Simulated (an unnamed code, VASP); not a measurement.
**One calculation of Ga2Sb2CO, two programs**

File INCAR:

```
SYSTEM = Ga2Sb2CO
PREC     = Accurate       ! precision mode
ENCUT    = 520            ! plane-wave cutoff, eV
EDIFF    = 1E-6           ! SCF threshold, eV
ISMEAR   = 0              ! smearing method
SIGMA    = 0.1            ! smearing width, eV
LREAL    = .False.        ! projectors in reciprocal space
LASPH    = .True.         ! aspherical terms in the spheres
NELM     = 120            ! most SCF steps
ALGO     = Normal         ! electronic algorithm
ISIF     = 2              ! what is computed and relaxed
LWAVE    = .False.        ! write WAVECAR
LCHARG   = .False.        ! write CHGCAR
LDIPOL   = .True.       
IDIPOL   = 3            
DIPOL    = 0.5 0.5 0.352
GGA      = PE             ! functional
IVDW     = 12             ! dispersion correction
NBANDS   = 42             ! bands
GGA_COMPAT= .False.      
NELMDL   = -8
```

KPOINTS

```
Automatic mesh
0
Gamma
  6 6 1
  0 0 0
```

File POSCAR:

```
Ga2Sb2CO
1.0
    4.3343814647      0.0000000000      0.0000000000
   -2.1671907324      3.7536844581      0.0000000000
    0.0000000000      0.0000000000     23.6197422994
Sb Ga O C
2 2 1 1
Direct
    0.0000000000      0.0000000000      0.1693498578
    0.3333333333      0.6666666667      0.3259656336
    0.3333333333      0.6666666667      0.2068080104
    0.6666666667      0.3333333333      0.3585874135
    1.1111111111      1.2222222222      0.5025347927
    1.1111111111      1.2222222222      0.5512228768
```

Input for the unnamed code:

```yaml
crystal:
  lattice:
    - [4.3343814647, 0.0, 0.0]
    - [-2.1671907324, 3.7536844581, 0.0]
    - [0.0, 0.0, 23.6197422994]
  atoms:
    - { symbol: Sb, position: [0.0, 0.0, 0.1693498578] }
    - { symbol: Ga, position: [0.3333333333, 0.6666666667, 0.2068080104] }
    - { symbol: Sb, position: [0.3333333333, 0.6666666667, 0.3259656336] }
    - { symbol: Ga, position: [0.6666666667, 0.3333333333, 0.3585874135] }
    - { symbol: O, position: [1.1111111111, 1.2222222222, 0.5025347927] }
    - { symbol: C, position: [1.1111111111, 1.2222222222, 0.5512228768] }
basis:
  ecutwfc: 420
kpoints:
  mp_grid: { grid: [6, 6, 1] }
hamiltonian:
  xc: pbe
  pseudopotentials: { kind: paw, paw: { folder: soft_1 } }
  dispersion: d3bj
scf:
  occupations: { method: gaussian, width: 0.1 }
output:
  forces: true
  eigenvalues: true
efield:
  axis: 3
  dipole_correction: true
  ramp_width: 0.04
```

Alike in both runs: task single point; functional PBE; dispersion D3(BJ); k mesh 6 × 6 × 1; occupations gaussian, width 0.1 eV; no spin polarisation.

```csv
,VASP,unnamed code
version,VASP 6.6.1,unnamed code
potentials or method,"VASP PAW PBE potentials, release 64 (Sb_d_GW, Ga_d, O, C)","scalar-relativistic, plane waves, PAW"
plane-wave cutoff (eV),520,420
valence electrons in the cell,66,66
```

The unnamed code gave:

```
gap on the k mesh at the Fermi level (eV) : 0.03
least direct gap on the mesh (eV)         : 0.15
rms of the force components (eV/Å)        : 0.502
```

What did VASP give for the same quantities?

gap on the k mesh at the Fermi level (eV): 0.03; least direct gap on the mesh (eV): 0.15; rms of the force components (eV/Å): 0.234.

One of these differences is far larger than is usual between the two programs; its cause wasn't traced.

Neither program's run includes spin-orbit coupling.

How long it took:

|  | unnamed code | VASP |
| --- | --- | --- |
| wall time | 23 s | not given |
| run on | 1 thread | 1 core |
| processor | Arm Neoverse V1 | AMD EPYC 7R43 (Zen 3) |
| launch command | `dft run input.yaml --threads 1 --pin off --max-ram 3072MiB --backend cpu --events-out ev --progress --plain --runs-dir out` | `mpirun -np 1 vasp_std > vasp.out` |

Each time is that of a single run on a shared host, so it is rough. A time includes anything else that the run computed. The unnamed code was a development build.
